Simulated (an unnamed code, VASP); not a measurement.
## Two plane-wave programs on Ti2O

The input POSCAR:

```
Ti2O
1.0
    2.9688146624      0.0000000000      0.0000000000
   -1.4844073312      2.5710689168      0.0000000000
    0.0000000000      0.0000000000      5.0842900500
Ti O
2 1
Direct
    0.6666666667      0.3333333333      0.2707615662
    0.3333333333      0.6666666667      0.7292384338
    0.0000000000      0.0000000000      0.0000000000
```

The input INCAR.step1:

```
SYSTEM = Ti2O
ALGO = Normal
EDIFF = 1E-5
ENCUT = 660
GGA = PE
GGA_COMPAT = .False.
ISMEAR = 0
LASPH = .True.
LCHARG = .False.
LDAU = .True.
LDAUJ = 0 0
LDAUL = 2 -1
LDAUTYPE = 2
LDAUU = 4 0
LMAXMIX = 4
LREAL = .False.
LWAVE = .True.
NBANDS = 22
NELM = 200
PREC = Accurate
SIGMA = 0.15
```

Contents of INCAR.step2:

```
SYSTEM = Ti2O
ALGO = Normal
EDIFF = 1E-6
ENCUT = 660
GGA_COMPAT = .False.
ISIF = 2
ISMEAR = 0
ISTART = 1
LASPH = .True.
LCHARG = .False.
LDAU = .True.
LDAUJ = 0 0
LDAUL = 2 -1
LDAUPRINT = 1
LDAUTYPE = 2
LDAUU = 4 0
LMAXMIX = 4
LMIXTAU = .True.
LREAL = .False.
LWAVE = .False.
METAGGA = R2SCAN
NBANDS = 22
NELM = 200
PREC = Accurate
SIGMA = 0.15
```

The input KPOINTS:

```
k-points
0
Gamma
  18 18 10
  0 0 0
```

Input for the unnamed code:

```yaml
crystal:
  lattice:
    - [2.9688146624, 0.0, 0.0]
    - [-1.4844073312, 2.5710689168, 0.0]
    - [0.0, 0.0, 5.08429005]
  atoms:
    - { symbol: Ti, position: [0.6666666667, 0.3333333333, 0.2707615662] }
    - { symbol: Ti, position: [0.3333333333, 0.6666666667, 0.7292384338] }
    - { symbol: O, position: [0.0, 0.0, 0.0] }
basis:
  ecutwfc: 500
kpoints:
  mp_grid: { grid: [18, 18, 10] }
hamiltonian:
  xc: r2scan
  hubbard: { sites: [{ species: Ti, l: d, u_eff: 4.0 }] }
scf:
  occupations: { method: gaussian, width: 0.15 }
output:
  forces: true
  stress: true
  eigenvalues: true
```

Change from the starting cell: strain +0.000 along x and y, +0.040 along z, atoms carried along.

Alike in both runs: task single point; functional r2SCAN; k mesh 18 × 18 × 10; occupations gaussian, width 0.15 eV; no spin polarisation; Hubbard terms Ti d U = 4.0 eV.

|  | VASP | unnamed code |
| --- | --- | --- |
| version | VASP 6.6.1 | unnamed code |
| potentials or method | VASP PAW PBE potentials, release 64 (Ti_sv, O) | scalar-relativistic, plane waves, PAW |
| plane-wave cutoff (eV) | 660 | 500 |
| valence electrons in the cell | 30 | 30 |

VASP gave:

| Quantity | Value |
| --- | --- |
| gap on the k mesh at the Fermi level (eV) | none |
| pressure (GPa) | -3.0 |
| traceless stress, the component that is largest in VASP (GPa) | -6.53 |
| rms of the force components (eV/Å) | 0.080 |

Estimate the unnamed code's values.

gap on the k mesh at the Fermi level (eV): none; pressure (GPa): -6.4; traceless stress, the component that is largest in VASP (GPa): -5.84; rms of the force components (eV/Å): 0.018.

VASP's potentials were made for PBE, not for r2SCAN. The programs project onto different local orbitals, so the same U acts differently, and such runs can settle in different states. Atom by atom the forces differ by 0.061 eV/Å (rms over components). A gap of «none» marks a metal or a gap that the smearing closes. The unnamed code's warnings: filled band counts differ across k points.

Run times:

- unnamed code: 11 s of wall time on 2 threads of an Intel Xeon 6975P-C (Granite Rapids), started by `dft run input.yaml --threads 2 --pin off --max-ram 5120MiB --backend cpu --events-out ev --progress --plain --runs-dir out`.

Each run was timed once on a host shared with other jobs, which can slow it. A run may also have computed things that aren't shown. The unnamed code was a development build.
